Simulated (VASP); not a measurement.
# AlCo (Pm-3m) in VASP: further runs

The runs below take AlCo through relaxation of cell and atoms, single point, with PBE.

Program: VASP 6.6.1. These are calculated values, not measurements. Logs are shortened: lines on timing, memory, paths and dates and some standing lists are left out, and cuts for length are marked.

## 1. The cell of the first run

Symmetry: Pm-3m, No. 221, cubic system. The conventional cell has a = 2.819 Å, b = 2.819 Å, c = 2.819 Å, α = 90.00°, β = 90.00°, γ = 90.00°. Al (site symmetry m-3m) has 8 Co at 2.44 Å and 6 Al at 2.82 Å within 3.2 Å. Within 3.2 Å of Co (site symmetry m-3m) lie 8 Al at 2.44 Å and 6 Co at 2.82 Å.

## 2. Relaxation of cell and atoms, PBE, collinear spin, ferromagnetic start

File INCAR:

```
  PREC = Accurate
  ENCUT = 600
  EDIFF = 1E-7
  ISMEAR = 1
  SIGMA = 0.1
  LREAL = F
  LASPH = T
  NELM = 200
  ALGO = Normal
  ISIF = 3
  LWAVE = F
  LCHARG = F
  ISPIN = 2
  MAGMOM = 0 2.5
  LORBIT = 11
  LMAXMIX = 4
  GGA = PE
  IBRION = 2
  NSW = 80
  EDIFFG = -0.01
  GGA_COMPAT = F
  NELMIN = 4
```

File KPOINTS:

```
Automatic mesh
0
Gamma
  8 8 8
```

File POSCAR:

```
AlCo
1.0
    2.8194030000      0.0000000000      0.0000000000
    0.0000000000      2.8194030000      0.0000000000
    0.0000000000      0.0000000000      2.8194030000
Al Co
1 1
Direct
    0.0000000000      0.0000000000      0.0000000000
    0.5000000000      0.5000000000      0.5000000000
```

Potentials or basis: VASP PAW PBE potentials, release 64 (Al, Co).

On the command line:

```bash
cat potpaw_PBE.64/Al/POTCAR potpaw_PBE.64/Co/POTCAR > POTCAR
mpirun -np 1 vasp_std > vasp.out
```

OUTCAR:

```text
PREC = Accurate
   ENCUT = 600
   EDIFF = 1E-7
   ISMEAR = 1
   LREAL = F
   LASPH = T
   NELM = 200
   ISIF = 3
   ISPIN = 2
   LORBIT = 11
   GGA = PE
   IBRION = 2
   NSW = 80
   EDIFFG = -0.01
   NELMIN = 4

 ion  position               nearest neighbor table
   1  0.000  0.000  0.000-   2 2.44   2 2.44   2 2.44   2 2.44   2 2.44   2 2.44   2 2.44   2 2.44

   2  0.500  0.500  0.500-   1 2.44   1 2.44   1 2.44   1 2.44   1 2.44   1 2.44   1 2.44   1 2.44

  LATTYP: Found a simple cubic cell.
 ALAT       =     2.8194030000

  Lattice vectors:

 A1 = (   2.8194030000,   0.0000000000,   0.0000000000)
 A2 = (   0.0000000000,   2.8194030000,   0.0000000000)
 A3 = (   0.0000000000,   0.0000000000,   2.8194030000)

Analysis of symmetry for initial positions (statically):
=====================================================================
 Subroutine PRICEL returns:
 Original cell was already a primitive cell.

 Routine SETGRP: Setting up the symmetry group for a
 simple cubic supercell.

 Subroutine GETGRP returns: Found 48 space group operations
 (whereof 48 operations were pure point group operations)
 out of a pool of 48 trial point group operations.

The static configuration has the point symmetry O_h .

Analysis of symmetry for dynamics (positions and initial velocities):
=====================================================================
 Subroutine PRICEL returns:
 Original cell was already a primitive cell.

 Routine SETGRP: Setting up the symmetry group for a
 simple cubic supercell.

 Subroutine GETGRP returns: Found 48 space group operations
 (whereof 48 operations were pure point group operations)
 out of a pool of 48 trial point group operations.

The dynamic configuration has the point symmetry O_h .

Analysis of structural, dynamic, and magnetic symmetry:
=====================================================================
 Subroutine PRICEL returns:
 Original cell was already a primitive cell.

 Routine SETGRP: Setting up the symmetry group for a
 simple cubic supercell.

 Subroutine GETGRP returns: Found 48 space group operations
 (whereof 48 operations were pure point group operations)
 out of a pool of 48 trial point group operations.

The overall configuration has the point symmetry O_h .

 Subroutine INISYM returns: Found 48 space group operations
[... 122 lines left out ...]
   GGA     = PE    functional components
   LHFCALC =     F    Hartree Fock is set to
   AEXX    =    0.0000 exact exchange contribution
   IVDW    =     0    specifies the selected vdW correction
   LEPSILON=     F    determine dielectric tensor
   LRPA    =     F    only Hartree local field effects (RPA)
 conjugate gradient relaxation of ions
 spin polarized calculation
 Methfessel and Paxton  Order N= 1 SIGMA  =   0.10
  energy-cutoff  :      600.00
  volume of cell :       22.41
 maximum number of plane-waves:       768
 NGX is ok and might be reduce to    24

--------------------------------------- Ionic step        1  -------------------------------------------

 number of electron      11.9999996 magnetization       0.0000523

 number of electron      11.9999996 magnetization      -0.0001445

 Free energy of the ion-electron system (eV)
  ---------------------------------------------------
  ext. energy  EPLUGINS =         0.00000000
  ---------------------------------------------------
  free energy    TOTEN  =       -11.96736464 eV

  energy without entropy =      -11.96811637  energy(sigma->0) =      -11.96761522

------------------------ aborting loop because EDIFF is reached ----------------------------------------

  FORCE on cell =-STRESS in cart. coord.  units (eV):
  Direction    XX          YY          ZZ          XY          YZ          ZX
  --------------------------------------------------------------------------------------
  -------------------------------------------------------------------------------------
  Total        0.9085074      0.9085074      0.9085074     -0.0000000      0.0000000     -0.0000000
  in kB       64.9482677     64.9482677     64.9482677     -0.0000000      0.0000000     -0.0000000
  external PRESSURE =      64.9482677 kB  Pullay stress =       0.0000000 kB
[... 59 lines left out ...]
--------------------------------------- Ionic step        3  -------------------------------------------

 number of electron      11.9999996 magnetization      -0.0000002

 Free energy of the ion-electron system (eV)
  ---------------------------------------------------
  ext. energy  EPLUGINS =         0.00000000
  ---------------------------------------------------
  free energy    TOTEN  =       -11.98243931 eV

  energy without entropy =      -11.98323922  energy(sigma->0) =      -11.98270595

 E-fermi :  10.5476     XC(G=0): -12.2589

 val. band max:       10.4894287081   @ k =   0.5000   0.3750   0.0000
 cond. band min:      10.5793972584   @ k =   0.5000   0.3750   0.1250
 fundamental gap:      0.0899685502
 Fermi energy:        10.5476005627

 spin component 1

 k-point     1 :       0.0000    0.0000    0.0000
  band No.  band energies     occupation
      1      -0.5089      1.00000
      2       7.5958      1.00000
      3       7.5958      1.00000
      4       9.7056      1.00000
      5       9.7056      1.00000
      6       9.7056      1.00000
      7      16.5147      0.00000
      8      16.5147      0.00000
      9      16.5147      0.00000
     10      19.2824      0.00000
     11      19.2824      0.00000
[... 310 lines left out ...]
  band No.  band energies     occupation
      1       5.1559      1.00000
      2       6.5054      1.00000
      3       7.7221      1.00000
      4       8.3601      1.00000
      5       9.3045      1.00000
      6       9.5274      1.00000
      7      10.5794      0.24539
      8      13.9870      0.00000
      9      14.6374      0.00000
     10      20.5287      0.00000
     11      21.9101      0.00000

 [... further k-points ...]

 spin component 2

 k-point     1 :       0.0000    0.0000    0.0000
  band No.  band energies     occupation
      1      -0.5089      1.00000
      2       7.5958      1.00000
      3       7.5958      1.00000
      4       9.7056      1.00000
      5       9.7056      1.00000
      6       9.7056      1.00000
      7      16.5147      0.00000
      8      16.5147      0.00000
      9      16.5147      0.00000
     10      19.2824      0.00000
     11      19.2824      0.00000
[... 351 lines left out ...]
  FREE ENERGIE OF THE ION-ELECTRON SYSTEM (eV)
  ---------------------------------------------------
  free  energy   TOTEN  =       -11.9824393118 eV

  energy  without entropy=      -11.9832392229  energy(sigma->0) =      -11.98270595

 reached required accuracy - stopping structural energy minimisation

 total charge

# of ion       s       p       d       tot
------------------------------------------
    1        0.394   0.427   0.000   0.822
    2        0.432   0.508   7.505   8.445
--------------------------------------------------
tot          0.826   0.936   7.505   9.267

 magnetization (x)

# of ion       s       p       d       tot
------------------------------------------
    1       -0.000  -0.000   0.000  -0.000
    2       -0.000   0.000  -0.000  -0.000
--------------------------------------------------
tot         -0.000   0.000  -0.000  -0.000
```

CONTCAR:

```text
AlCo
   1.00000000000000
     2.8513009272765117    0.0000000000000000   -0.0000000000000000
    -0.0000000000000000    2.8513009272765117    0.0000000000000000
     0.0000000000000000    0.0000000000000000    2.8513009272765117
  Al              Co
     1     1
Direct
     0.0000000000000000    0.0000000000000000    0.0000000000000000
     0.5000000000000000    0.5000000000000000    0.5000000000000000

  0.00000000E+00  0.00000000E+00  0.00000000E+00
  0.00000000E+00  0.00000000E+00  0.00000000E+00
```

Wall time 41 s (1 thread of Intel Xeon 8481C, shared host); peak memory 0.16 GiB.

What came out:

```
Free energy                                           : -11.9824 eV
Relaxed volume                                        : 11.59 Å³/atom
Relaxed cell                                          : a = 2.851 Å, b = 2.851 Å, c = 2.851 Å, α = 90.00°, β = 90.00°, γ = 90.00°
Space group after relaxing (to 0.1 Å)                 : Pm-3m (No. 221)
Energy gained by relaxing                             : 7.5 meV/atom
Ionic steps                                           : 3
Pressure after relaxing                               : 0.0 GPa
Band gap on the k mesh                                : zero (filled and empty bands overlap)
Net moment                                            : 0.00 μB per cell
Valence electrons inside the program's atomic spheres : Al 0.82; Co 8.45
```

Step by step:
```csv
step,energy change (eV),largest force (eV/Å),pressure (GPa),volume (Å³)
1,0.0000,0.0000,6.49,22.41
2,-0.0026,0.0000,-5.23,23.92
3,-0.0151,0.0000,0.00,23.18
```

Final structure:
```
Al Co
1.0
     2.85130    0.00000    0.00000
     0.00000    2.85130    0.00000
     0.00000    0.00000    2.85130
Al Co
1 1
Direct
  0.00000 0.00000 0.00000
  0.50000 0.50000 0.50000
```

Levels at points of the mesh, in eV from the Fermi level:
Spin up:
| k point | band 4 | band 5 | band 6 | band 7 | band 8 | band 9 |
| --- | --- | --- | --- | --- | --- | --- |
| (0.00, 0.00, 0.00) | -0.84 | -0.84 | -0.84 | 5.97 | 5.97 | 5.97 |
| (0.50, 0.00, 0.00) | -1.71 | -1.71 | -0.73 | 0.17 | 8.41 | 10.61 |
| (0.50, 0.50, 0.00) | -2.67 | -1.50 | -1.50 | -0.24 | 2.42 | 3.44 |
| (0.50, 0.50, 0.50) | -0.21 | -0.21 | 2.39 | 2.39 | 2.39 | 4.11 |
Spin down:
```
           k point  band 2  band 3  band 4  band 5  band 6  band 7  band 8  band 9  band 10  band 11
(0.00, 0.00, 0.00)   -2.95   -2.95   -0.84   -0.84   -0.84    5.97    5.97    5.97     8.73     8.73
(0.50, 0.00, 0.00)   -6.61   -2.37   -1.71   -1.71   -0.73    0.17    8.41   10.61    10.61    11.63
(0.50, 0.50, 0.00)   -3.05   -2.67   -2.67   -1.50   -1.50   -0.24    2.42    3.44    12.74    15.83
(0.50, 0.50, 0.50)   -3.93   -3.93   -0.21   -0.21    2.39    2.39    2.39    4.11     5.31     5.31
```

Caveat: the moments typed at the start vanished in this run.

## 3. Single point, PBE, collinear spin, ferromagnetic start

This run uses another cell than the first one, of 11.24 Å³/atom.

File INCAR:

```
PREC     = Accurate       # precision mode
ENCUT    = 600            # plane-wave cutoff, eV
EDIFF    = 1E-6           # SCF threshold, eV
ISMEAR   = 1              # smearing method
SIGMA    = 0.1            # smearing width, eV
LREAL    = False          # projectors in reciprocal space
LASPH    = True           # aspherical terms in the spheres
NELM     = 200            # most SCF steps
ALGO     = Normal         # electronic algorithm
ISIF     = 2              # what is computed and relaxed
LWAVE    = False          # write WAVECAR
LCHARG   = False          # write CHGCAR
ISPIN    = 2              # spin polarisation
MAGMOM   = 0 2.5          # initial moments
LORBIT   = 11             # projections on sites
LMAXMIX  = 4              # l up to which the mixer works
GGA      = PE             # functional
NBANDS   = 17             # bands
GGA_COMPAT= False
```

KPOINTS is that of step 2.

File POSCAR:

```
AlCo
1.0
    2.8222590529      0.0000000000      0.0000000000
    0.0000000000      2.8222590529      0.0000000000
    0.0000000000      0.0000000000      2.8222590529
Al Co
1 1
Direct
    0.0000000000      0.0000000000      0.0000000000
    0.5000000000      0.5000000000      0.5000000000
```

Potentials or basis: VASP PAW PBE potentials, release 64 (Al, Co).

On the command line:

```bash
cat potpaw_PBE.64/Al/POTCAR potpaw_PBE.64/Co/POTCAR > POTCAR
mpirun -np 1 vasp_std > vasp.out
```

Wall time 40 s (1 thread of Intel Xeon 8481C, shared host); peak memory 0.16 GiB.

The run converged. Its results:

| Item | Value |
| --- | --- |
| Free energy | -11.9700 eV |
| Pressure | 5.9 GPa |
| Band gap on the k mesh | zero (filled and empty bands overlap) |
| Net moment | 0.00 μB per cell |
| Valence electrons inside the program's atomic spheres | Al 0.84; Co 8.51 |

Levels at points of the mesh, in eV from the Fermi level:
Spin up:
```csv
k point,band 2,band 3,band 4,band 5,band 6,band 7,band 8,band 9,band 10,band 11
"(0.00, 0.00, 0.00)",-3.10,-3.10,-0.88,-0.88,-0.88,6.12,6.12,6.12,8.86,8.86
"(0.50, 0.00, 0.00)",-6.77,-2.48,-1.79,-1.79,-0.77,0.19,8.44,10.78,10.78,11.96
"(0.50, 0.50, 0.00)",-3.18,-2.74,-2.74,-1.58,-1.58,-0.25,2.51,3.62,13.10,16.10
"(0.50, 0.50, 0.50)",-4.08,-4.08,-0.21,-0.21,2.39,2.39,2.39,4.39,5.48,5.48
```
Spin down:
| k point | band 2 | band 3 | band 4 | band 5 | band 6 | band 7 | band 8 | band 9 | band 10 | band 11 |
| --- | --- | --- | --- | --- | --- | --- | --- | --- | --- | --- |
| (0.00, 0.00, 0.00) | -3.10 | -3.10 | -0.88 | -0.88 | -0.88 | 6.12 | 6.12 | 6.12 | 8.86 | 8.86 |
| (0.50, 0.00, 0.00) | -6.77 | -2.48 | -1.79 | -1.79 | -0.77 | 0.19 | 8.44 | 10.78 | 10.78 | 11.96 |
| (0.50, 0.50, 0.00) | -3.18 | -2.74 | -2.74 | -1.58 | -1.58 | -0.25 | 2.51 | 3.62 | 13.10 | 16.10 |
| (0.50, 0.50, 0.50) | -4.08 | -4.08 | -0.21 | -0.21 | 2.39 | 2.39 | 2.39 | 4.39 | 5.48 | 5.48 |

Caveat: the cell stands under pressure; the moments typed at the start vanished in this run.

The gap in the log of VASP goes by the Fermi energy; the results here count the filled bands.